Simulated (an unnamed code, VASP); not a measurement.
# LiSe3: VASP beside the unnamed code

INCAR

```
SYSTEM = LiSe3
PREC = Accurate
ENCUT = 600
EDIFF = 1E-6
ISMEAR = 0
SIGMA = 0.1
LREAL = .False.
LASPH = .True.
NELM = 100
ALGO = Normal
ISIF = 3
LWAVE = .False.
LCHARG = .False.
GGA = PE
IBRION = 2
NSW = 100
EDIFFG = -0.01
```

File KPOINTS:

```
Automatic mesh
0
Gamma
  12 12 6
  0 0 0
```

POSCAR

```
LiSe3
1.0
    3.9644340633      0.0000000000      0.0000000000
   -1.9822170317      3.4333006104      0.0000000000
    0.0000000000      0.0000000000      7.4676524062
Li Se
1 3
Direct
    0.0000000000      0.0000000000      0.5000000000
    0.6666666667      0.3333333333      0.6742158393
    0.6666666667      0.3333333333      0.3257841607
    0.6666666667      0.3333333333      0.0000000000
```

Input for the unnamed code:

```yaml
crystal:
  lattice:
    - [3.9644340633, 0.0, 0.0]
    - [-1.9822170317, 3.4333006104, 0.0]
    - [0.0, 0.0, 7.4676524062]
  atoms:
    - { symbol: Li, position: [0.0, 0.0, 0.5] }
    - { symbol: Se, position: [0.6666666667, 0.3333333333, 0.6742158393] }
    - { symbol: Se, position: [0.6666666667, 0.3333333333, 0.3257841607] }
    - { symbol: Se, position: [0.6666666667, 0.3333333333, 0.0] }
basis:
  ecutwfc: 420
kpoints:
  mp_grid: { grid: [12, 12, 6] }
hamiltonian:
  xc: pbe
scf:
  occupations: { method: gaussian, width: 0.1 }
output:
  forces: true
  stress: true
  eigenvalues: true
relax:
  adjacent_minimum: "off"
  f_tol: 0.01
  max_steps: 80
  cell: { stress_tol: 0.05 }
```

Alike in both runs: task relaxation of cell and atoms; functional PBE; k mesh 12 × 12 × 6; occupations gaussian, width 0.1 eV; no spin polarisation.

|  | VASP | unnamed code |
| --- | --- | --- |
| version | VASP 6.6.1 | unnamed code |
| potentials or method | VASP PAW PBE potentials, release 64 (Li_sv, Se) | scalar-relativistic, plane waves, PAW |
| plane-wave cutoff (eV) | 600 | 420 |
| valence electrons in the cell | 21 | 51 |

VASP gave:

| Item | Value |
| --- | --- |
| gap on the k mesh at the Fermi level, each at its own relaxed structure (eV) | none |
| relaxed volume (Å³/atom) | 25.41 |
| relaxed length of the cell vector where the two differ most in proportion (Å) | 7.470 |

Q: What did the unnamed code give for the same quantities?

A: gap on the k mesh at the Fermi level, each at its own relaxed structure (eV): none; relaxed volume (Å³/atom): 25.41; relaxed length of the cell vector where the two differ most in proportion (Å): 7.468.

A gap of «none» marks a metal or a gap that the smearing closes. VASP's potentials hold 21 valence electrons a cell and the unnamed code's 51, so a difference there can come from the potentials and not from the codes.

Noted on VASP's run: the cutoff is under 1.25 times that of the potentials, so the pressure is a little rough.

Run times:

|  | VASP | unnamed code |
| --- | --- | --- |
| wall time | not given | 28 s |
| run on | 1 core | 1 thread |
| processor | Intel Xeon 6975P-C (Granite Rapids) | AMD EPYC 7B13 (Zen 3) |
| launch command | `mpirun -np 1 vasp_std > vasp.out` | `dft run input.yaml --threads 1 --pin off --max-ram 2560MiB --backend cpu --events-out ev --progress --plain --runs-dir out` |

Each run was timed once on a host shared with other jobs, which can slow it. The unnamed code's time covers its whole relaxation, of 2 steps. The unnamed code was a development build. These times show the scale of the cost.
